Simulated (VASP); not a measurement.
# Cl2 in VASP: notebook

Runs on Cl2. Level: LDA. Tasks: single point, relaxation of the atoms.

Program: VASP 6.6.1. These are calculated values, not measurements. Logs are shortened: lines on timing, memory, paths and dates and some standing lists are left out, and cuts for length are marked.

## 1. The cell of the first run

The cell holds a molecule in a box, 2 atoms: a = 12.000 Å, b = 12.300 Å, c = 12.600 Å, α = 90.00°, β = 90.00°, γ = 90.00°.

## 2. Single point, LDA, non-collinear spin, zero start, spin-orbit coupling

INCAR

```
ALGO = Normal
EDIFF = 1E-6
ENCUT = 400
GGA = CA
GGA_COMPAT = F
ISIF = 2
ISMEAR = -1
LASPH = T
LCHARG = F
LORBIT = 11
LORBMOM = T
LREAL = F
LSORBIT = T
LWAVE = F
MAGMOM = 0 0 0 0 0 0
NBANDS = 26
NELM = 200
NELMDL = -8
PREC = Accurate
SIGMA = 0.01
```

KPOINTS

```
k-points
0
Gamma
  1 1 1
```

POSCAR

```
Cl
1.0
   12.0000000000      0.0000000000      0.0000000000
    0.0000000000     12.3000000000      0.0000000000
    0.0000000000      0.0000000000     12.6000000000
Cl
2
Direct
    0.5000000000      0.5000000000      0.4214385167
    0.5000000000      0.5000000000      0.5785614833
```

Potentials or basis: VASP PAW LDA potentials, release 64 (Cl).

Command:

```console
> cat potpaw_LDA.64/Cl/POTCAR > POTCAR
> mpirun -np 1 vasp_ncl > vasp.out
```

OUTCAR:

```text
EDIFF = 1E-6
   ENCUT = 400
   GGA = CA
   ISIF = 2
   ISMEAR = -1
   LASPH = T
   LORBIT = 11
   LREAL = F
   LSORBIT = T
   NELM = 200
   NELMDL = -8
   PREC = Accurate

 ion  position               nearest neighbor table
   1  0.500  0.500  0.421-   2 1.98
   2  0.500  0.500  0.579-   1 1.98

  LATTYP: Found a simple orthorhombic cell.
 ALAT       =    12.0000000000
 B/A-ratio  =     1.0250000000
 C/A-ratio  =     1.0500000000

  Lattice vectors:

 A1 = (  12.0000000000,   0.0000000000,   0.0000000000)
 A2 = (   0.0000000000,  12.3000000000,   0.0000000000)
 A3 = (   0.0000000000,   0.0000000000,  12.6000000000)

Analysis of symmetry for initial positions (statically):
=====================================================================
 Subroutine PRICEL returns:
 Original cell was already a primitive cell.

 Routine SETGRP: Setting up the symmetry group for a
 simple orthorhombic supercell.

 Subroutine GETGRP returns: Found  8 space group operations
 (whereof  8 operations were pure point group operations)
 out of a pool of  8 trial point group operations.

The static configuration has the point symmetry D_2h.

Analysis of symmetry for dynamics (positions and initial velocities):
=====================================================================
 Subroutine PRICEL returns:
 Original cell was already a primitive cell.

 Routine SETGRP: Setting up the symmetry group for a
 simple orthorhombic supercell.

 Subroutine GETGRP returns: Found  8 space group operations
 (whereof  8 operations were pure point group operations)
 out of a pool of  8 trial point group operations.

The dynamic configuration has the point symmetry D_2h.

Analysis of structural, dynamic, and magnetic symmetry:
=====================================================================
 Subroutine PRICEL returns:
 Original cell was already a primitive cell.

 Routine SETGRP: Setting up the symmetry group for a
 simple orthorhombic supercell.

 Subroutine GETGRP returns: Found  8 space group operations
 (whereof  8 operations were pure point group operations)
 out of a pool of  8 trial point group operations.

The overall configuration has the point symmetry D_2h.

 Subroutine INISYM returns: Found  8 space group operations
 (whereof  8 operations are pure point group operations),
 and found     1 'primitive' translations

----------------------------------------------------------------------------------------

                                     Primitive cell

  volume of cell :    1859.7600

  direct lattice vectors                    reciprocal lattice vectors
    12.000000000  0.000000000  0.000000000     0.083333333  0.000000000  0.000000000
     0.000000000 12.300000000  0.000000000     0.000000000  0.081300813  0.000000000
     0.000000000  0.000000000 12.600000000     0.000000000  0.000000000  0.079365079

  length of vectors
    12.000000000 12.300000000 12.600000000     0.083333333  0.081300813  0.079365079

  position of ions in fractional coordinates (direct lattice)
     0.500000000  0.500000000  0.421438517
     0.500000000  0.500000000  0.578561483

  ion indices of the primitive-cell ions
   primitive index   ion index
                 1           1
                 2           2

----------------------------------------------------------------------------------------

 KPOINTS: k-points

Automatic generation of k-mesh.
 Grid dimensions read from file:
 generate k-points for:    1    1    1

 Generating k-lattice:

  Cartesian coordinates                     Fractional coordinates (reciprocal lattice)
     0.083333333  0.000000000  0.000000000     1.000000000  0.000000000  0.000000000
     0.000000000  0.081300813  0.000000000     0.000000000  1.000000000  0.000000000
     0.000000000  0.000000000  0.079365079     0.000000000  0.000000000  1.000000000

  Length of vectors
[... 69 lines left out ...]

 number of electron      14.0000007 magnetization      -0.0000000     -0.0000000     -0.0000000

 number of electron      14.0000007 magnetization       0.0000000     -0.0000000     -0.0000000

 number of electron      14.0000007 magnetization       0.0000000     -0.0000000      0.0000000

 Free energy of the ion-electron system (eV)
  ---------------------------------------------------
  ext. energy  EPLUGINS =         0.00000000
  ---------------------------------------------------
  free energy    TOTEN  =        -3.99158918 eV

  energy without entropy =       -3.99158918  energy(sigma->0) =       -3.99158918

 E-fermi :  -6.8826     XC(G=0):  -0.5107

 val. band max:       -7.1401818339   @ k =   0.0000   0.0000   0.0000
 cond. band min:      -4.1564802333   @ k =   0.0000   0.0000   0.0000
 fundamental gap:      2.9837016007
 Fermi energy:        -6.8825761012

 k-point     1 :       0.0000    0.0000    0.0000
  band No.  band energies     occupation
      1     -23.4988      1.00000
      2     -23.4988      1.00000
      3     -19.0628      1.00000
      4     -19.0628      1.00000
      5     -11.9519      1.00000
      6     -11.9519      1.00000
[... 18 lines left out ...]
     25       0.9404      0.00000
     26       0.9406      0.00000

------------------------ aborting loop because EDIFF is reached ----------------------------------------

  FORCE on cell =-STRESS in cart. coord.  units (eV):
  Direction    XX          YY          ZZ          XY          YZ          ZX
  --------------------------------------------------------------------------------------
  -------------------------------------------------------------------------------------
  Total       -0.0237648     -0.0251322     -0.3625545      0.0000000      0.0000000      0.0000000
  in kB       -0.0204733     -0.0216513     -0.3123395      0.0000000      0.0000000      0.0000000
  external PRESSURE =      -0.1181547 kB  Pullay stress =       0.0000000 kB

 VOLUME and BASIS-vectors are now :
 -----------------------------------------------------------------------------
  energy-cutoff  :      400.00
  volume of cell :     1859.76
      direct lattice vectors                 reciprocal lattice vectors
    12.000000000  0.000000000  0.000000000     0.083333333  0.000000000  0.000000000
     0.000000000 12.300000000  0.000000000     0.000000000  0.081300813  0.000000000
     0.000000000  0.000000000 12.600000000     0.000000000  0.000000000  0.079365079

 POSITION                                       TOTAL-FORCE (eV/Angst)
 -----------------------------------------------------------------------------------
      6.00000      6.15000      5.31013         0.000000     -0.000000      0.169365
      6.00000      6.15000      7.28987         0.000000      0.000000     -0.169365
 -----------------------------------------------------------------------------------
    total drift:                                0.000000      0.000000      0.000000

  FREE ENERGIE OF THE ION-ELECTRON SYSTEM (eV)
  ---------------------------------------------------
  free  energy   TOTEN  =        -3.9915891819 eV

  energy  without entropy=       -3.9915891819  energy(sigma->0) =       -3.99158918

 orbital moment (x)

 # of ion     p       tot
 --------------------------------
  1         0.000   0.000
  2         0.000   0.000
 --------------------------------
            0.000   0.000

 orbital moment (y)

 # of ion     p       tot
 --------------------------------
  1         0.000   0.000
  2         0.000   0.000
 --------------------------------
            0.000   0.000

 orbital moment (z)

 # of ion     p       tot
 --------------------------------
  1         0.000   0.000
  2         0.000   0.000
 --------------------------------
            0.000   0.000

 Spin-Orbit-Coupling matrix elements

 Ion:    1  E_soc:     -0.0034828
 l=   1
     0.0000000    -0.0006288    -0.0004837
    -0.0006288     0.0000000    -0.0006288
    -0.0004837    -0.0006288     0.0000000
 l=   2
     0.0000000     0.0000000     0.0000000     0.0000000     0.0000000
     0.0000000     0.0000000     0.0000000     0.0000000     0.0000000
     0.0000000     0.0000000     0.0000000     0.0000000     0.0000000
     0.0000000     0.0000000     0.0000000     0.0000000     0.0000000
     0.0000000     0.0000000     0.0000000     0.0000000     0.0000000
 l=   3
     0.0000000     0.0000000     0.0000000     0.0000000     0.0000000     0.0000000     0.0000000
     0.0000000     0.0000000     0.0000000     0.0000000     0.0000000     0.0000000     0.0000000
     0.0000000     0.0000000     0.0000000     0.0000000     0.0000000     0.0000000     0.0000000
     0.0000000     0.0000000     0.0000000     0.0000000     0.0000000     0.0000000     0.0000000
     0.0000000     0.0000000     0.0000000     0.0000000     0.0000000     0.0000000     0.0000000
     0.0000000     0.0000000     0.0000000     0.0000000     0.0000000     0.0000000     0.0000000
     0.0000000     0.0000000     0.0000000     0.0000000     0.0000000     0.0000000     0.0000000

 Ion:    2  E_soc:     -0.0034828
 l=   1
     0.0000000    -0.0006288    -0.0004837
    -0.0006288     0.0000000    -0.0006288
    -0.0004837    -0.0006288     0.0000000
 l=   2
     0.0000000     0.0000000     0.0000000     0.0000000     0.0000000
     0.0000000     0.0000000     0.0000000     0.0000000     0.0000000
     0.0000000     0.0000000     0.0000000     0.0000000     0.0000000
     0.0000000     0.0000000     0.0000000     0.0000000     0.0000000
     0.0000000     0.0000000     0.0000000     0.0000000     0.0000000
 l=   3
     0.0000000     0.0000000     0.0000000     0.0000000     0.0000000     0.0000000     0.0000000
     0.0000000     0.0000000     0.0000000     0.0000000     0.0000000     0.0000000     0.0000000
     0.0000000     0.0000000     0.0000000     0.0000000     0.0000000     0.0000000     0.0000000
     0.0000000     0.0000000     0.0000000     0.0000000     0.0000000     0.0000000     0.0000000
     0.0000000     0.0000000     0.0000000     0.0000000     0.0000000     0.0000000     0.0000000
     0.0000000     0.0000000     0.0000000     0.0000000     0.0000000     0.0000000     0.0000000
     0.0000000     0.0000000     0.0000000     0.0000000     0.0000000     0.0000000     0.0000000

 total charge

# of ion       s       p       d       tot
------------------------------------------
    1        1.611   3.384   0.000   4.994
    2        1.611   3.384   0.000   4.994
--------------------------------------------------
tot          3.221   6.767   0.000   9.989

 magnetization (x)

# of ion       s       p       d       tot
------------------------------------------
    1        0.000   0.000   0.000   0.000
    2        0.000   0.000   0.000   0.000
--------------------------------------------------
tot          0.000   0.000   0.000   0.000

 magnetization (y)

# of ion       s       p       d       tot
------------------------------------------
    1        0.000   0.000   0.000   0.000
    2        0.000   0.000   0.000   0.000
--------------------------------------------------
tot          0.000   0.000   0.000   0.000

 magnetization (z)

# of ion       s       p       d       tot
------------------------------------------
    1       -0.000   0.000   0.000   0.000
    2        0.000   0.000   0.000   0.000
--------------------------------------------------
tot         -0.000   0.000   0.000   0.000
```

It took 5.7 min on 1 thread of Intel Xeon 8259CL, shared host; peak memory 1.9 GiB.

What came out:

- Free energy: -3.9916 eV
- Largest force: 0.169 eV/Å
- Net moment: 0.00 μB per cell
- Valence electrons inside the program's atomic spheres: Cl 4.99

Forces on the atoms (eV/Å):
```
Cl   0.000  0.000  0.169
Cl   0.000  0.000 -0.169
```

Moments on the atoms (μB; x, y, z):
```
Cl  0.00 0.00 0.00
Cl  0.00 0.00 0.00
```

## 3. Single point, LDA

INCAR

```
SYSTEM = Cl
ALGO     = Normal         ! electronic algorithm
EDIFF    = 1E-6           ! SCF threshold, eV
ENCUT    = 400            ! plane-wave cutoff, eV
GGA_COMPAT= .FALSE.      
ISIF     = 2              ! what is computed and relaxed
ISMEAR   = -1             ! smearing method
LASPH    = .TRUE.         ! aspherical terms in the spheres
LCHARG   = .FALSE.        ! write CHGCAR
LREAL    = .FALSE.        ! projectors in reciprocal space
LWAVE    = .FALSE.        ! write WAVECAR
NBANDS   = 14             ! bands
NELM     = 120            ! most SCF steps
NELMDL   = -8           
PREC     = Accurate       ! precision mode
SIGMA    = 0.01           ! smearing width, eV
```

KPOINTS

```
k-points
0
G
  1 1 1
  0 0 0
```

POSCAR

```
Cl
1.0
   12.0000000000      0.0000000000      0.0000000000
    0.0000000000     12.3000000000      0.0000000000
    0.0000000000      0.0000000000     12.6000000000
Cl
2
Direct
    0.5000000000      0.5000000000      0.4214504883
    0.5000000000      0.5000000000      0.5785495117
```

Potentials or basis: VASP PAW LDA potentials, release 64 (Cl).

Command:

```console
> cat potpaw_LDA.64/Cl/POTCAR > POTCAR
> mpirun -np 1 vasp_gam > vasp.out
```

Wall time 57 s (1 thread of Intel Xeon 8481C, shared host); peak memory 0.56 GiB.

The run converged. Its results:

```yaml
Free_energy: -3.9882 eV
Largest_force: 0.166 eV/Å
Gap_between_the_frontier_levels: 3.03 eV
```

Forces in eV/Å, atoms in the order of the input:
```
Cl   0.000  0.000  0.166
Cl   0.000  0.000 -0.166
```

Levels at points of the mesh, in eV from the valence-band top:
```csv
k point,band 5,band 6,band 7,band 8,band 9,band 10
"(0.00, 0.00, 0.00)",-2.77,0.00,0.00,3.03,6.87,7.79
```

## 4. Relaxation of the atoms, LDA

INCAR

```
SYSTEM = Cl
PREC = Accurate ; ENCUT = 450
EDIFF = 1E-7 ; ISMEAR = -1
SIGMA = 0.01 ; LREAL = .FALSE.
LASPH = .TRUE. ; NELM = 120
ALGO = Normal ; ISIF = 2
LWAVE = .FALSE. ; LCHARG = .FALSE.
IBRION = 2 ; NSW = 80
EDIFFG = -0.01 ; GGA_COMPAT = .FALSE.
NELMIN = 4 ; NELMDL = -8
```

KPOINTS

```
regular mesh
0
G
  1 1 1
  0 0 0
```

POSCAR

```
Cl
1.0
   12.0000000000      0.0000000000      0.0000000000
    0.0000000000     12.3000000000      0.0000000000
    0.0000000000      0.0000000000     12.6000000000
Cl
2
Direct
    0.5000000000      0.5000000000      0.4206349206
    0.5000000000      0.5000000000      0.5793650794
```

Command:

```console
> cat potpaw_LDA.64/Cl/POTCAR > POTCAR
> mpirun -np 1 vasp_gam > vasp.out
```

Run time: 2.2 min. Hardware: 1 thread of Intel Xeon 8481C, shared host; peak memory 0.69 GiB.

It converged, with:

| Property | Result |
| --- | --- |
| Free energy | -3.9880 eV |
| Energy gained by relaxing | 4.1 meV/atom |
| Ionic steps | 3 |
| Gap between the frontier levels | 3.08 eV |

Step by step:
```tsv
step	energy change (eV)	largest force (eV/Å)	pressure (GPa)
1	0.0000	0.5509	-0.03
2	-0.0018	0.5277	0.03
3	-0.0081	0.0001	0.00
```

Final structure:
```yaml
crystal:
  lattice:
    - [12.00000, 0.00000, 0.00000]
    - [0.00000, 12.30000, 0.00000]
    - [0.00000, 0.00000, 12.60000]
  atoms:
    - { symbol: Cl, position: [0.50000, 0.50000, 0.42178] }
    - { symbol: Cl, position: [0.50000, 0.50000, 0.57822] }
```

Levels at points of the mesh, in eV from the valence-band top:
```csv
k point,band 4,band 5,band 6,band 7,band 8,band 9,band 10,band 11
"(0.00, 0.00, 0.00)",-2.81,-2.81,0.00,0.00,3.08,6.85,7.77,7.94
```

## 5. Overview

```tsv
task	spin	cell	cutoff (eV)	gap on the mesh (eV)	largest force (eV/Å)
single point	non-collinear, zero start, SOC	as given, atomic positions A	400	-	0.17
single point	off	as given, atomic positions A	400	3.03	0.17
relaxation of the atoms	off	atoms relaxed, atomic positions B	450	3.08	-
```

Alike in all rows: level LDA; potentials or basis VASP PAW LDA potentials, release 64 (Cl); k mesh 1 × 1 × 1; smearing fermi-dirac 0.01 eV.

Total energies depend on the potentials used, so only differences within one code and one set of settings carry meaning.
